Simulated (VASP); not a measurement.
Set up this calculation in VASP 6.6.1, as the native input.

| Quantity | Value |
| --- | --- |
| Task | single point |
| Functional | PBE |
| Potentials or basis | VASP PAW PBE potentials, release 64 (As, In_d, Sb) |
| Cutoff | 500 eV |
| k mesh | 4 × 4 × 4 |
| Occupations | methfessel-paxton, width 0.5 eV |
| Spin | no spin polarisation |
| Dipole correction | no |
| Further INCAR settings | ALGO = Normal; EDIFF = 1e-06; NBANDS = 26 |

The structure of In2SbAs lies in POSCAR:

```
In2SbAs
1.0
    4.4824182406      0.0000000000      0.0000000000
    0.0000000000      4.4824182406      0.0000000000
    0.0000000000      0.0000000000      6.3331213927
As In Sb
1 2 1
Direct
    0.0000000000      0.0000000000      0.0000000000
    0.0000000000      0.5000000000      0.7668656609
    0.5000000000      0.0000000000      0.2331343391
    0.5000000000      0.5000000000      0.5000000000
```

The input as run:

INCAR

```
  PREC = Accurate
  ENCUT = 500
  EDIFF = 1E-6
  ISMEAR = 1
  SIGMA = 0.5
  LREAL = False
  LASPH = True
  NELM = 120
  ALGO = Normal
  ISIF = 2
  LWAVE = False
  LCHARG = True
  GGA = PE
  LELF = True
  LVHAR = True
  NBANDS = 26
  GGA_COMPAT = False
```

KPOINTS

```
Automatic mesh
0
Gamma
  4 4 4
```

Potentials or basis: VASP PAW PBE potentials, release 64 (As, In_d, Sb).

Launch:

```bash
$ cat potpaw_PBE.64/As/POTCAR potpaw_PBE.64/In_d/POTCAR potpaw_PBE.64/Sb/POTCAR > POTCAR
$ mpirun -np 1 vasp_std > vasp.out
```

It gave:

```yaml
Pressure: 1.8 GPa
Largest_force: 0.004 eV/Å
Band_gap_on_the_k_mesh: zero (filled and empty bands touch)
```

Caveat: semilocal functionals underestimate gaps, and a narrow one can read as zero; spin-orbit coupling is left out, which moves the levels of the heavy elements.

Run time: 92 s on 1 thread of Intel Xeon 8481C (shared host), peak memory 0.26 GiB.
